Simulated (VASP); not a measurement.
# SnTe (Fm-3m) in VASP: a series of runs, part 2 of 2

VASP 6.6.1. Earlier steps stand in the parts before.

## (3) Single point, PBE

This run uses another cell than the first one, of 29.81 Å³/atom.

INCAR reads:

```
PREC = Accurate ; ENCUT = 500
EDIFF = 1E-6 ; ISMEAR = 0
SIGMA = 0.01 ; LREAL = False
LASPH = True ; NELM = 120
ALGO = Normal ; ISIF = 2
LWAVE = False ; LCHARG = False
GGA = PE ; NBANDS = 17
GGA_COMPAT = False
```

KPOINTS reads:

```
regular mesh
0
Gamma
  6 6 6
```

POSCAR reads:

```
SnTe
1.0
    0.0000000000      3.1005236518      3.1005236518
    3.1005236518      0.0000000000      3.1005236518
    3.1005236518      3.1005236518      0.0000000000
Sn Te
1 1
Direct
    0.0000000000      0.0000000000      0.0000000000
    0.5000000000      0.5000000000      0.5000000000
```

Potentials or basis: VASP PAW PBE potentials, release 64 (Sn_d, Te).

Started as:

```bash
$ cat potpaw_PBE.64/Sn_d/POTCAR potpaw_PBE.64/Te/POTCAR > POTCAR
$ mpirun -np 1 vasp_std > vasp.out
```

OUTCAR:

```text
PREC = Accurate
   ENCUT = 500
   EDIFF = 1E-6
   ISMEAR = 0
   LREAL = False
   LASPH = True
   NELM = 120
   ISIF = 2
   GGA = PE

 ion  position               nearest neighbor table
   1  0.000  0.000  0.000-   2 3.10   2 3.10   2 3.10   2 3.10   2 3.10   2 3.10
   2  0.500  0.500  0.500-   1 3.10   1 3.10   1 3.10   1 3.10   1 3.10   1 3.10

  LATTYP: Found a face centered cubic cell.
 ALAT       =     6.2010473036

  Lattice vectors:

 A1 = (   0.0000000000,   3.1005236518,   3.1005236518)
 A2 = (   3.1005236518,   0.0000000000,   3.1005236518)
 A3 = (   3.1005236518,   3.1005236518,   0.0000000000)

Analysis of symmetry for initial positions (statically):
=====================================================================
 Subroutine PRICEL returns:
 Original cell was already a primitive cell.

 Routine SETGRP: Setting up the symmetry group for a
 face centered cubic supercell.

 Subroutine GETGRP returns: Found 48 space group operations
 (whereof 48 operations were pure point group operations)
 out of a pool of 48 trial point group operations.

The static configuration has the point symmetry O_h .

Analysis of symmetry for dynamics (positions and initial velocities):
=====================================================================
 Subroutine PRICEL returns:
 Original cell was already a primitive cell.

 Routine SETGRP: Setting up the symmetry group for a
 face centered cubic supercell.

 Subroutine GETGRP returns: Found 48 space group operations
 (whereof 48 operations were pure point group operations)
 out of a pool of 48 trial point group operations.

The dynamic configuration has the point symmetry O_h .

 Subroutine INISYM returns: Found 48 space group operations
 (whereof 48 operations are pure point group operations),
 and found     1 'primitive' translations

----------------------------------------------------------------------------------------

                                     Primitive cell

  volume of cell :      59.6122

[... 99 lines left out ...]
     AMIX_MAG =   1.60;   BMIX_MAG =  1.00
  volume/ion in A,a.u.               =      29.81       201.14
  Fermi-wavevector in a.u.,A,eV,Ry     =   1.137557  2.149671 17.606423  1.294036
  Thomas-Fermi vector in A             =   2.274262
   LORBIT       =      0    0 simple, 1 ext, 2 COOP (PROOUT), +10 PAW based schemes
   GGA     = PE    functional components
   LHFCALC =     F    Hartree Fock is set to
   AEXX    =    0.0000 exact exchange contribution
   IVDW    =     0    specifies the selected vdW correction
   LEPSILON=     F    determine dielectric tensor
   LRPA    =     F    only Hartree local field effects (RPA)
 non-spin polarized calculation
 Gauss-broadening in eV      SIGMA  =   0.01
  energy-cutoff  :      500.00
  volume of cell :       59.61
 maximum number of plane-waves:      1527
   NGX = 15   NGY = 15   NGZ = 15

 number of electron      20.0000002 magnetization

 Free energy of the ion-electron system (eV)
  ---------------------------------------------------
  ext. energy  EPLUGINS =         0.00000000
  ---------------------------------------------------
  free energy    TOTEN  =        -7.47688383 eV

  energy without entropy =       -7.47688383  energy(sigma->0) =       -7.47688383

 E-fermi :   7.6615     XC(G=0):  -9.7183

 val. band max:        7.5522800475   @ k =   0.5000   0.0000   0.0000
 cond. band min:       7.7995634495   @ k =   0.5000   0.0000   0.0000
 fundamental gap:      0.2472834021
 Fermi energy:         7.6615411434

 k-point     1 :       0.0000    0.0000    0.0000
  band No.  band energies     occupation
      1     -14.3728      2.00000
      2     -14.3728      2.00000
      3     -14.3635      2.00000
      4     -14.3635      2.00000
      5     -14.3635      2.00000
      6      -5.5992      2.00000
[... 297 lines left out ...]
      4     -14.3549      2.00000
      5     -14.3502      2.00000
      6      -3.7634      2.00000
[... 9 lines left out ...]
     16      17.8828      0.00000
     17      18.9108      0.00000

------------------------ aborting loop because EDIFF is reached ----------------------------------------

  FORCE on cell =-STRESS in cart. coord.  units (eV):
  Direction    XX          YY          ZZ          XY          YZ          ZX
  --------------------------------------------------------------------------------------
  -------------------------------------------------------------------------------------
  Total        1.8555173      1.8555173      1.8555173      0.0000000      0.0000000     -0.0000000
  in kB       49.8701251     49.8701251     49.8701251      0.0000000      0.0000000     -0.0000000
  external PRESSURE =      49.8701251 kB  Pullay stress =       0.0000000 kB

 VOLUME and BASIS-vectors are now :
 -----------------------------------------------------------------------------
  energy-cutoff  :      500.00
  volume of cell :       59.61
      direct lattice vectors                 reciprocal lattice vectors
     0.000000000  3.100523652  3.100523652    -0.161263082  0.161263082  0.161263082
     3.100523652  0.000000000  3.100523652     0.161263082 -0.161263082  0.161263082
     3.100523652  3.100523652  0.000000000     0.161263082  0.161263082 -0.161263082

 POSITION                                       TOTAL-FORCE (eV/Angst)
 -----------------------------------------------------------------------------------
      0.00000      0.00000      0.00000         0.000000      0.000000     -0.000000
      3.10052      3.10052      3.10052         0.000000     -0.000000      0.000000
 -----------------------------------------------------------------------------------
    total drift:                                0.000000     -0.000000     -0.000000

  FREE ENERGIE OF THE ION-ELECTRON SYSTEM (eV)
  ---------------------------------------------------
  free  energy   TOTEN  =        -7.4768838258 eV

  energy  without entropy=       -7.4768838258  energy(sigma->0) =       -7.47688383
```

It took 22 s on 1 thread of AMD EPYC (Zen 3), shared host; peak memory 0.15 GiB.

Results:

```yaml
Free_energy: -7.4769 eV
Pressure: 5.0 GPa
Band_gap_on_the_k_mesh: 0.25 eV
```

Levels at points of the mesh, in eV from the valence-band top:
```
           k point  band 6  band 7  band 8  band 9  band 10  band 11  band 12  band 13  band 14  band 15
(0.00, 0.00, 0.00)  -13.15   -4.46   -2.25   -2.25    -2.25     3.47     3.47     3.47     4.68     4.68
(0.50, 0.00, 0.00)  -11.74   -8.59   -1.90   -1.90     0.00     0.25     0.31     0.31     7.92     8.91
(0.50, 0.50, 0.00)  -11.39   -6.49   -5.91   -3.96    -3.96     2.00     5.19     5.19     6.79     9.15
```

Caveat: the cell stands under pressure; semilocal functionals underestimate gaps, and a narrow one can read as zero; spin-orbit coupling is left out, which moves the levels of the heavy elements.
